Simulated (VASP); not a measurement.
Wanted: the native input for a VASP 6.6.1 run.

```yaml
Task: single point
Functional: PBE
Potentials_or_basis: VASP PAW PBE potentials, release 64 (Te, Cd, H)
Cutoff: 400 eV
k_mesh: 6 × 6 × 1
Occupations: gaussian, width 0.05 eV
Spin: no spin polarisation
Dipole_correction: yes
Further_INCAR_settings: ALGO = Normal; EDIFF = 1e-06; NBANDS = 28; NELMDL = -8
```

The structure of CdTeH lies in POSCAR:

```
CdTeH
1.0
    4.6794578624      0.0000000000      0.0000000000
   -2.3397289312      4.0525293848      0.0000000000
    0.0000000000      0.0000000000     22.5807281007
Te Cd H
2 2 2
Direct
    0.0000000000      0.0000000000      0.1771422065
    0.3333333333      0.6666666667      0.3590151309
    0.3333333333      0.6666666667      0.2194433374
    0.6666666667      0.3333333333      0.3800022773
    0.5031885183      0.4968114817      0.4141021520
    0.8301448150      0.1698551850      0.4141021520
```

These files were run (other wordings do the same):

INCAR

```
  PREC = Accurate
  ENCUT = 400
  EDIFF = 1E-6
  ISMEAR = 0
  SIGMA = 0.05
  LREAL = False
  LASPH = True
  NELM = 120
  ALGO = Normal
  ISIF = 2
  LWAVE = False
  LCHARG = False
  LDIPOL = True
  IDIPOL = 3
  DIPOL = 0.5 0.5 0.327
  GGA = PE
  NBANDS = 28
  GGA_COMPAT = False
  NELMDL = -8
```

KPOINTS

```
regular mesh
0
Gamma
  6 6 1
```

Potentials or basis: VASP PAW PBE potentials, release 64 (Te, Cd, H).

The run is started by

```sh
$ cat potpaw_PBE.64/Te/POTCAR potpaw_PBE.64/Cd/POTCAR potpaw_PBE.64/H/POTCAR > POTCAR
$ mpirun -np 1 vasp_std > vasp.out
```

Results of the run:

```yaml
Largest_force: 4.099 eV/Å
Band_gap_on_the_k_mesh: 0.01 eV (least direct gap 0.30 eV)
```

Caveat: spin-orbit coupling is left out, which moves the levels of the heavy elements.

Run time: 5.3 min on 1 thread of Intel Xeon 8481C (shared host), peak memory 0.45 GiB.
